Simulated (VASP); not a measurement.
A run of VASP 6.6.1 is set up as follows.

The input INCAR:

```
SYSTEM = Rh
ALGO     = Normal         ! electronic algorithm
EDIFF    = 1E-7           ! SCF threshold, eV
EDIFFG   = -0.05          ! ionic threshold
ENCUT    = 500            ! plane-wave cutoff, eV
GGA      = PS             ! functional
GGA_COMPAT= .FALSE.      
IBRION   = 2              ! ionic algorithm
ISIF     = 3              ! what is computed and relaxed
ISMEAR   = 0              ! smearing method
LASPH    = .TRUE.         ! aspherical terms in the spheres
LCHARG   = .FALSE.        ! write CHGCAR
LREAL    = .FALSE.        ! projectors in reciprocal space
LWAVE    = .FALSE.        ! write WAVECAR
NELM     = 120            ! most SCF steps
NELMIN   = 4            
NSW      = 100            ! ionic steps
PREC     = Accurate       ! precision mode
SIGMA    = 0.1            ! smearing width, eV
```

KPOINTS

```
k-points
0
G
  9 9 4
  0 0 0
```

Contents of POSCAR:

```
Rh
1.0
    2.7309790422      0.0000000000      0.0000000000
   -1.3654895211      2.3650972278      0.0000000000
    0.0000000000      0.0000000000      4.4284890000
Rh
2
Direct
    0.6666666700      0.3333333300      0.7500000000
    0.3333333300      0.6666666700      0.2500000000
```

Potentials or basis: VASP PAW PBE potentials, release 64 (Rh_pv).

The run is started by

```bash
$ cat potpaw_PBE.64/Rh_pv/POTCAR > POTCAR
$ mpirun -np 1 vasp_std > vasp.out
```

**Question.** Predict the relaxed volume.

**Answer.** 13.53 Å³/atom.

**Question.** What does it give for the band gap on the k mesh?

**Answer.** Zero (bands 15 and 16 overlap by 2.16 eV).

Stress tensor (GPa, compression positive):
```
-0.01  0.00  0.00
 0.00 -0.01  0.00
 0.00  0.00 -0.42
```

Caveat: the PAW data sets were made with another functional, which shifts forces and pressure a little.

Time and hardware: the PBEsol cell relaxation behind this (2 atoms in its input) took 40 s of wall time on one MPI rank of Intel Xeon 8481C. The host was shared with other jobs.
